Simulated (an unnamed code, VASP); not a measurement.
**Pd: VASP beside the unnamed code**

```
Pd
1.0
     2.86357    0.00000    0.00000
    -1.43178    2.47992    0.00000
     0.00000    0.00000    4.77919
Pd
2
Direct
  0.66667 0.33333 0.75000
  0.33333 0.66667 0.25000
```

Alike in both runs: task single point; functional PBE; k mesh 18 × 18 × 10; occupations gaussian, width 0.1 eV; collinear spin.

|  | VASP | unnamed code |
| --- | --- | --- |
| version | VASP 6.6.1 | unnamed code |
| potentials or method | VASP PAW PBE potentials, release 64 (Pd) | scalar-relativistic, plane waves, PAW |
| plane-wave cutoff (eV) | 520 | 420 |
| valence electrons in the cell | 20 | 36 |

|  | VASP | unnamed code | unnamed code less VASP |
| --- | --- | --- | --- |
| gap on the k mesh at the Fermi level (eV) | none | none | - |
| pressure (GPa) | -12.2 | -12.0 | +0.17 |
| net moment per atom (μB) | 0.39 | 0.39 | 0.000 |
| size of the moment on the site where the two differ most (μB) | 0.39 | 0.40 | +0.008 |

Site moments also hang on the region over which each program counts them. A gap of «none» marks a metal or a gap that the smearing closes. VASP's potentials hold 20 valence electrons a cell and the unnamed code's 36, so a difference there can come from the potentials and not from the codes.

Cost of the runs:

- unnamed code: 32 s of wall time on 1 thread of an Arm Neoverse N1, started by `dft run input.yaml --threads 1 --pin off --max-ram 2560MiB --backend cpu --events-out ev --progress --plain --runs-dir out`.

Each run was timed once on a host shared with other jobs, which can slow it. A time includes anything else that the run computed. The unnamed code was a development build.
